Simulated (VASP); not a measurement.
# Nb2Te in VASP: notebook

The runs below take Nb2Te through single point, with PBE.

Everything below comes from runs of VASP 6.6.1. Logs are shortened: lines on timing, memory, paths and dates and some standing lists are left out, and cuts for length are marked.

## 1. The cell of the first run

It takes space group Fmm2 (No. 42, orthorhombic). Conventional cell: a = 3.474 Å, b = 12.512 Å, c = 5.685 Å, α = 90.00°, β = 90.00°, γ = 90.00°. Within 3.6 Å of Nb (site symmetry m) lie 10 Nb at 2.74 to 3.55 Å and 3 Te at 2.82 to 2.85 Å. Te (site symmetry mm2) has 6 Nb at 2.82 to 2.85 Å and 6 Te at 3.33 to 3.47 Å within 3.7 Å.

## 2. Single point, PBE

Contents of INCAR:

```
SYSTEM = Nb2Te
PREC = Accurate ; ENCUT = 520
EDIFF = 1E-6 ; ISMEAR = 0
SIGMA = 0.1 ; LREAL = .FALSE.
LASPH = .TRUE. ; NELM = 60
ALGO = Fast ; ISIF = 2
LWAVE = .FALSE. ; LCHARG = .TRUE.
GGA = PE ; LELF = .TRUE.
LVHAR = .TRUE. ; NBANDS = 23
```

Contents of KPOINTS:

```
Automatic mesh
0
G
  6 6 6
  0 0 0
```

Contents of POSCAR:

```
Nb2Te
1.0
    0.0000000000      6.2561298267      2.8424580074
    1.7371513137      0.0000000000      2.8424580074
    1.7371513137      6.2561298267      0.0000000000
Nb Te
2 1
Direct
    0.8304431226      0.5001474688      0.4998525312
    0.5001474688      0.8304431226      0.1695568774
    0.0032111812      0.0032111812      0.9967888188
```

Potentials or basis: VASP PAW PBE potentials, release 64 (Nb_sv, Te).

Started as:

```console
$ cat potpaw_PBE.64/Nb_sv/POTCAR potpaw_PBE.64/Te/POTCAR > POTCAR
$ mpirun -np 1 vasp_std > vasp.out
```

OUTCAR:

```text
SYSTEM = Nb2Te
   PREC = Accurate
   ENCUT = 520
   EDIFF = 1E-6
   ISMEAR = 0
   LREAL = .FALSE.
   LASPH = .TRUE.
   NELM = 60
   ISIF = 2
   GGA = PE

 ion  position               nearest neighbor table
   1  0.830  0.500  0.500-   2 2.74   2 2.74   3 2.82   3 2.85   3 2.85
   2  0.500  0.830  0.170-   1 2.74   1 2.74   3 2.82   3 2.85   3 2.85
   3  0.003  0.003  0.997-   1 2.82   2 2.82   2 2.85   1 2.85   2 2.85   1 2.85

  LATTYP: Found a face centered orthorhombic cell.
 ALAT       =     3.4743026274
 B/A-ratio  =     1.6362754269
 C/A-ratio  =     3.6013729935

  Lattice vectors:

 A1 = (  -0.0000000000,   6.2561298267,   2.8424580074)
 A2 = (  -1.7371513137,   6.2561298267,   0.0000000000)
 A3 = (  -1.7371513137,   0.0000000000,   2.8424580074)

Analysis of symmetry for initial positions (statically):
=====================================================================
 Subroutine PRICEL returns:
 Original cell was already a primitive cell.

 Routine SETGRP: Setting up the symmetry group for a
 face centered orthorhombic supercell.

 Subroutine GETGRP returns: Found  4 space group operations
 (whereof  4 operations were pure point group operations)
 out of a pool of  8 trial point group operations.

The static configuration has the point symmetry C_2v.

Analysis of symmetry for dynamics (positions and initial velocities):
=====================================================================
 Subroutine PRICEL returns:
 Original cell was already a primitive cell.

 Routine SETGRP: Setting up the symmetry group for a
 face centered orthorhombic supercell.

 Subroutine GETGRP returns: Found  4 space group operations
 (whereof  4 operations were pure point group operations)
 out of a pool of  8 trial point group operations.

The dynamic configuration has the point symmetry C_2v.

 Subroutine INISYM returns: Found  4 space group operations
 (whereof  4 operations are pure point group operations),
 and found     1 'primitive' translations

----------------------------------------------------------------------------------------

                                     Primitive cell

  volume of cell :      61.7828

  direct lattice vectors                    reciprocal lattice vectors
     0.000000000  6.256129827  2.842458007    -0.287827546  0.079921615  0.175904094
     1.737151314  0.000000000  2.842458007     0.287827546 -0.079921615  0.175904094
     1.737151314  6.256129827  0.000000000     0.287827546  0.079921615 -0.175904094

  length of vectors
     6.871588458  3.331255351  6.492831054     0.346661811  0.346661811  0.346661811

  position of ions in fractional coordinates (direct lattice)
     0.830443123  0.500147469  0.499852531
     0.500147469  0.830443123  0.169556877
     0.003211181  0.003211181  0.996788819

  ion indices of the primitive-cell ions
   primitive index   ion index
                 1           1
                 2           2
                 3           3

----------------------------------------------------------------------------------------

 KPOINTS: Automatic mesh

Automatic generation of k-mesh.
 Grid dimensions read from file:
 generate k-points for:    6    6    6

 Generating k-lattice:

  Cartesian coordinates                     Fractional coordinates (reciprocal lattice)
    -0.047971258  0.013320269  0.029317349     0.166666667 -0.000000000 -0.000000000
     0.047971258 -0.013320269  0.029317349     0.000000000  0.166666667  0.000000000
     0.047971258  0.013320269 -0.029317349     0.000000000  0.000000000  0.166666667

  Length of vectors
     0.057776968  0.057776968  0.057776968

  Shift w.r.t. Gamma in fractional coordinates (k-lattice)
     0.000000000  0.000000000  0.000000000

 Subroutine IBZKPT returns following result:
 ===========================================

 Found     46 irreducible k-points:

 Following reciprocal coordinates:
            Coordinates               Weight
  0.000000  0.000000  0.000000      1.000000
  0.166667  0.000000  0.000000      8.000000
  0.333333  0.000000  0.000000      8.000000
  0.500000  0.000000  0.000000      4.000000
  0.166667  0.166667  0.000000      2.000000
  0.333333  0.166667  0.000000      8.000000
[... 16 lines left out ...]
 -0.166667  0.166667  0.166667      8.000000
  0.500000  0.333333  0.166667      4.000000
 [... further k-points ...]
   k-points           NKPTS =     46   k-points in BZ     NKDIM =     46   number of bands    NBANDS=     23
   number of dos      NEDOS =    301   number of ions     NIONS =      3
   total plane-waves  NPLWV =  72576
   dimension x,y,z NGX =    54 NGY =   28 NGZ =   48
   dimension x,y,z NGXF=   108 NGYF=   56 NGZF=   96
   ions per type =               2   1
   NGX,Y,Z   is equivalent  to a cutoff of  13.06, 13.97, 12.29 a.u.
   NGXF,Y,Z  is equivalent  to a cutoff of  26.13, 27.95, 24.58 a.u.
 SYSTEM =  Nb2Te
   PREC   = accura    normal or accurate (medium, high low for compatibility)
   ISTART =      0    job   : 0-new  1-cont  2-samecut
   ICHARG =      2    charge: 1-file 2-atom 10-const
   ISPIN  =      1    spin polarized calculation?
   LNONCOLLINEAR =      F non collinear calculations
   LSORBIT =      F    spin-orbit coupling
   LASPH  =      T    aspherical Exc in radial PAW
   ENCUT  =  520.0 eV  38.22 Ry    6.18 a.u.  12.78  6.19 12.07*2*pi/ulx,y,z
   NELM   =     60;   NELMIN=  2; NELMDL= -5     # of ELM steps
   EDIFF  = 0.1E-05   stopping-criterion for ELM
   LREAL  =      F    real-space projection
   EDIFFG = 0.1E-04   stopping-criterion for IOM
   NSW    =      0    number of steps for IOM
   IBRION =     -1    ionic relax: 0-MD 1-quasi-New 2-CG
   NFREE  =      0    steps in history (QN), initial steepest desc. (CG)
   ISIF   =      2    stress and relaxation
   ISYM   =      2    0-nonsym 1-usesym 2-fastsym
   POTIM  = 0.5000    time-step for ionic-motion
   TEBEG  =    0.0;   TEEND  =   0.0 temperature during run
   PSTRESS=    0.0 pullay stress
   NELECT =      32.0000    total number of electrons
   NUPDOWN=      -1.0000    fix difference up-down
   EMIN   =  10.00;   EMAX   =-10.00  energy-range for DOS
   EFERMI =   0.00;   METHOD = LEGACY
   ISMEAR =     0;   SIGMA  =   0.10  broadening in eV -4-tet -1-fermi 0-gaus
   EFERMI_NEDOS =   21; number of points for ismear=-14 and -15
   IALGO  =     68    algorithm
   IMIX   =      4    mixing-type and parameters
     AMIX     =   0.40;   BMIX     =  1.00
     AMIX_MAG =   1.60;   BMIX_MAG =  1.00
  volume/ion in A,a.u.               =      20.59       138.98
  Fermi-wavevector in a.u.,A,eV,Ry     =   1.314727  2.484474 23.517776  1.728508
  Thomas-Fermi vector in A             =   2.444960
   LORBIT       =      0    0 simple, 1 ext, 2 COOP (PROOUT), +10 PAW based schemes
   GGA     = PE    functional components
   LHFCALC =     F    Hartree Fock is set to
   AEXX    =    0.0000 exact exchange contribution
   IVDW    =     0    specifies the selected vdW correction
   LEPSILON=     F    determine dielectric tensor
   LRPA    =     F    only Hartree local field effects (RPA)
 non-spin polarized calculation
 RMM-DIIS sequential band-by-band and
 Gauss-broadening in eV      SIGMA  =   0.10
  energy-cutoff  :      520.00
  volume of cell :       61.78
 maximum number of plane-waves:      1702
 NGX is ok and might be reduce to    54
   NGX = 25   NGY = 13   NGZ = 25

 number of electron      32.0000000 magnetization

 Free energy of the ion-electron system (eV)
  ---------------------------------------------------
  ext. energy  EPLUGINS =         0.00000000
  ---------------------------------------------------
  free energy    TOTEN  =       -23.63564519 eV

  energy without entropy =      -23.62685230  energy(sigma->0) =      -23.63124875

 E-fermi :  10.8465     XC(G=0): -11.6890

 val. band max:       10.8086965637   @ k =   0.3333   0.0000   0.3333
 cond. band min:      10.8491503134   @ k =   0.1667   0.0000   0.0000
 fundamental gap:      0.0404537497
 Fermi energy:        10.8464692471

 k-point     1 :       0.0000    0.0000    0.0000
  band No.  band energies     occupation
      1     -44.1482      2.00000
      2     -43.9839      2.00000
      3     -20.5700      2.00000
      4     -20.1827      2.00000
      5     -19.9976      2.00000
      6     -19.9198      2.00000
[... 15 lines left out ...]
     22      14.5720      0.00000
     23      15.2590      0.00000

 k-point     2 :       0.1667    0.0000    0.0000
  band No.  band energies     occupation
      1     -44.1308      2.00000
      2     -43.9884      2.00000
      3     -20.5485      2.00000
      4     -20.2831      2.00000
      5     -20.0311      2.00000
      6     -19.9561      2.00000
[... 15 lines left out ...]
     22      14.1633      0.00000
     23      15.2533      0.00000

 k-point     3 :       0.3333    0.0000    0.0000
  band No.  band energies     occupation
      1     -44.0878      2.00000
      2     -44.0054      2.00000
      3     -20.5279      2.00000
      4     -20.4453      2.00000
      5     -20.0940      2.00000
      6     -20.0290      2.00000
[... 15 lines left out ...]
     22      14.5789      0.00000
     23      14.9981      0.00000

 k-point     4 :       0.5000    0.0000    0.0000
  band No.  band energies     occupation
      1     -44.0405      2.00000
      2     -44.0398      2.00000
      3     -20.5296      2.00000
      4     -20.5236      2.00000
      5     -20.0903      2.00000
      6     -20.0889      2.00000
[... 15 lines left out ...]
     22      14.6217      0.00000
     23      14.8287      0.00000

 k-point     5 :       0.1667    0.1667    0.0000
  band No.  band energies     occupation
      1     -44.1384      2.00000
      2     -43.9773      2.00000
      3     -20.5479      2.00000
      4     -20.2065      2.00000
      5     -20.0941      2.00000
      6     -19.9873      2.00000
[... 434 lines left out ...]
 k-point    22 :      -0.3333    0.1667    0.1667
  band No.  band energies     occupation
      1     -44.0759      2.00000
      2     -44.0009      2.00000
      3     -20.5110      2.00000
      4     -20.4664      2.00000
      5     -20.1931      2.00000
      6     -20.0735      2.00000
[... 15 lines left out ...]
     22      14.8976      0.00000
     23      15.8985      0.00000

 k-point    23 :      -0.1667    0.1667    0.1667
  band No.  band energies     occupation
      1     -44.0434      2.00000
      2     -44.0368      2.00000
      3     -20.5196      2.00000
      4     -20.5005      2.00000
      5     -20.1243      2.00000
      6     -20.0710      2.00000
[... 15 lines left out ...]
     22      14.6537      0.00000
     23      15.4838      0.00000

 k-point    24 :       0.5000    0.3333    0.1667
  band No.  band energies     occupation
      1     -44.1185      2.00000
      2     -43.9644      2.00000
      3     -20.4987      2.00000
      4     -20.2816      2.00000
      5     -20.2545      2.00000
      6     -20.1077      2.00000
[... 15 lines left out ...]
     22      14.1117      0.00000
     23      15.5637      0.00000

 [... further k-points ...]

------------------------ aborting loop because EDIFF is reached ----------------------------------------

  FORCE on cell =-STRESS in cart. coord.  units (eV):
  Direction    XX          YY          ZZ          XY          YZ          ZX
  --------------------------------------------------------------------------------------
  -------------------------------------------------------------------------------------
  Total       -0.1786587     -0.1970313     -0.0484975      0.0000000      0.0000000      0.0000000
  in kB       -4.6330523     -5.1095003     -1.2576567      0.0000000      0.0000000      0.0000000
  external PRESSURE =      -3.6667365 kB  Pullay stress =       0.0000000 kB

 VOLUME and BASIS-vectors are now :
 -----------------------------------------------------------------------------
  energy-cutoff  :      520.00
  volume of cell :       61.78
      direct lattice vectors                 reciprocal lattice vectors
     0.000000000  6.256129827  2.842458007    -0.287827546  0.079921615  0.175904094
     1.737151314  0.000000000  2.842458007     0.287827546 -0.079921615  0.175904094
     1.737151314  6.256129827  0.000000000     0.287827546  0.079921615 -0.175904094

 POSITION                                       TOTAL-FORCE (eV/Angst)
 -----------------------------------------------------------------------------------
      1.73715      8.32250      3.78215         0.000000     -0.037118      0.026462
      1.73715      4.18976      3.78215         0.000000      0.037118      0.026462
      1.73715      6.25613      0.01826         0.000000      0.000000     -0.052924
 -----------------------------------------------------------------------------------
    total drift:                                0.000003      0.000007     -0.001213

  FREE ENERGIE OF THE ION-ELECTRON SYSTEM (eV)
  ---------------------------------------------------
  free  energy   TOTEN  =       -23.6356451912 eV

  energy  without entropy=      -23.6268523026  energy(sigma->0) =      -23.63124875
```

Wall time 6.7 min (1 thread of Intel Xeon Platinum 8259CL at 2.50GHz (Skylake/Cascade Lake), shared host); peak memory 0.29 GiB.

What came out:

| Item | Value |
| --- | --- |
| Free energy | -23.6356 eV |
| Pressure | -0.4 GPa |
| Largest force | 0.053 eV/Å |
| Band gap on the k mesh | zero (bands 16 and 17 overlap by 1.38 eV) |

Forces in eV/Å, atoms in the order of the input:
```
Nb   0.000 -0.037  0.026
Nb   0.000  0.037  0.026
Te   0.000  0.000 -0.053
```

Caveat: the k points lie up to 0.36 Å⁻¹ apart, too coarse for converged energies and pressures of a metal; spin-orbit coupling is left out, which moves the levels of the heavy elements.

## 3. Single point, PBE

Contents of INCAR:

```
  PREC = Accurate
  ENCUT = 520
  EDIFF = 1E-7
  ISMEAR = 0
  SIGMA = 0.2
  LREAL = False
  LASPH = True
  NELM = 80
  ALGO = Fast
  ISIF = 2
  LWAVE = False
  LCHARG = False
  GGA = PE
  NBANDS = 41
```

Contents of KPOINTS:

```
regular mesh
0
Gamma
  6 4 4
```

Contents of POSCAR:

```
Nb2Te
1.0
    1.7297292301     -2.8428308219      0.2192741522
   -5.1634545774     -2.8413103760     -0.6565852366
   -0.9262293011      0.0086844728     -6.4241059576
Nb Te
4 2
Direct
    0.0845523669      0.5855240966      0.3303084900
    0.5845021056      0.0855912663      0.3302728833
   -0.0800092437      0.7490364673      0.6697094305
    0.4199128056      0.2490505086      0.6697191305
    0.4955678191      0.4987350997     -0.0000376596
   -0.0045258535     -0.0012707718      0.0000277254
```

Potentials or basis: VASP PAW PBE potentials, release 64 (Nb_sv, Te).

Started as:

```console
$ cat potpaw_PBE.64/Nb_sv/POTCAR potpaw_PBE.64/Te/POTCAR > POTCAR
$ mpirun -np 1 vasp_std > vasp.out
```

Run time: 30 min. Hardware: 1 thread of Intel Xeon Platinum 8259CL at 2.50GHz (Skylake/Cascade Lake), shared host; peak memory 0.38 GiB.

The run converged. Its results:

| Item | Value |
| --- | --- |
| Free energy | -47.2918 eV |
| Pressure | -0.2 GPa |
| Largest force | 0.018 eV/Å |
| Band gap on the k mesh | zero (bands 32 and 33 overlap by 1.34 eV) |

Forces on the atoms (eV/Å):
```
Nb   0.009 -0.002 -0.011
Nb   0.011 -0.001 -0.014
Nb  -0.009  0.006  0.015
Nb  -0.006  0.006  0.015
Te  -0.004 -0.004 -0.004
Te  -0.001 -0.005 -0.001
```

Stress tensor (GPa, compression positive):
```
-0.07  0.01  0.16
 0.01 -0.22  0.05
 0.16  0.05 -0.20
```

Levels at points of the mesh, in eV from the Fermi level:
| k point | band 30 | band 31 | band 32 | band 33 | band 34 | band 35 |
| --- | --- | --- | --- | --- | --- | --- |
| (0.00, 0.00, 0.00) | -0.75 | -0.54 | -0.42 | 0.32 | 1.00 | 1.14 |
| (0.50, 0.00, 0.00) | -1.22 | -0.75 | -0.75 | 0.84 | 0.85 | 1.89 |
| (0.00, 0.50, 0.00) | -1.23 | -0.69 | -0.69 | 0.44 | 0.44 | 1.21 |
| (0.50, 0.50, 0.00) | -1.13 | -0.74 | -0.56 | 0.93 | 1.11 | 1.21 |
| (0.00, 0.00, 0.50) | -0.57 | -0.45 | -0.08 | 0.50 | 1.13 | 1.18 |
| (0.50, 0.00, 0.50) | -1.28 | -0.29 | -0.29 | 0.12 | 0.13 | 1.15 |
| (0.00, 0.50, 0.50) | -1.14 | -0.60 | -0.60 | 0.73 | 0.73 | 1.02 |
| (0.50, 0.50, 0.50) | -0.75 | -0.57 | 1.16 | 1.18 | 1.75 | 1.82 |

Caveat: spin-orbit coupling is left out, which moves the levels of the heavy elements.
